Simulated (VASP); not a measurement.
Write the native input for VASP 6.6.1 that does the following.

```yaml
Task: single point
Functional: PBE
Dispersion: D3(BJ)
Potentials_or_basis: VASP PAW PBE potentials, release 64 (O, Ti_sv, C)
Cutoff: 520 eV
k_mesh: 12 × 12 × 1
Occupations: gaussian, width 0.04 eV
Spin: no spin polarisation
Dipole_correction: yes
Further_INCAR_settings: ALGO = Normal; EDIFF = 1e-06; NBANDS = 28; NELMDL = -8
```

The structure of Ti2CO2 lies in POSCAR:

```
Ti2CO2
1.0
    2.9520788954      0.0000000000      0.0000000000
   -1.4760394477      2.5565753174      0.0000000000
    0.0000000000      0.0000000000     29.6000000000
O Ti C
2 2 1
Direct
    0.6666666667      0.3333333333      0.2602956112
    0.3333333333      0.6666666667      0.4124688870
    0.3333333333      0.6666666667      0.2921709409
    0.6666666667      0.3333333333      0.3804334455
    0.0000000000      0.0000000000      0.3363960008
```

The input as run:

INCAR

```
SYSTEM = Ti2CO2
  PREC = Accurate
  ENCUT = 520
  EDIFF = 1E-6
  ISMEAR = 0
  SIGMA = 0.04
  LREAL = .False.
  LASPH = .True.
  NELM = 120
  ALGO = Normal
  ISIF = 2
  LWAVE = .False.
  LCHARG = .False.
  LDIPOL = .True.
  IDIPOL = 3
  DIPOL = 0.5 0.5 0.336
  GGA = PE
  IVDW = 12
  NBANDS = 28
  GGA_COMPAT = .False.
  NELMDL = -8
```

KPOINTS

```
regular mesh
0
Gamma
  12 12 1
  0 0 0
```

Potentials or basis: VASP PAW PBE potentials, release 64 (O, Ti_sv, C).

Command:

```bash
$ cat potpaw_PBE.64/O/POTCAR potpaw_PBE.64/Ti_sv/POTCAR potpaw_PBE.64/C/POTCAR > POTCAR
$ mpirun -np 1 vasp_std > vasp.out
```

It gave:

```
Largest force              : 0.118 eV/Å
Band gap on the k mesh     : 0.13 eV (least direct gap 0.70 eV)
Dispersion energy per atom : -0.243 eV
```

Wall time 3.3 min on 1 thread of Intel(R) Xeon(R) Platinum 8259CL CPU @ 2.50GHz (Skylake/Cascade Lake) (shared host), peak memory 0.42 GiB.
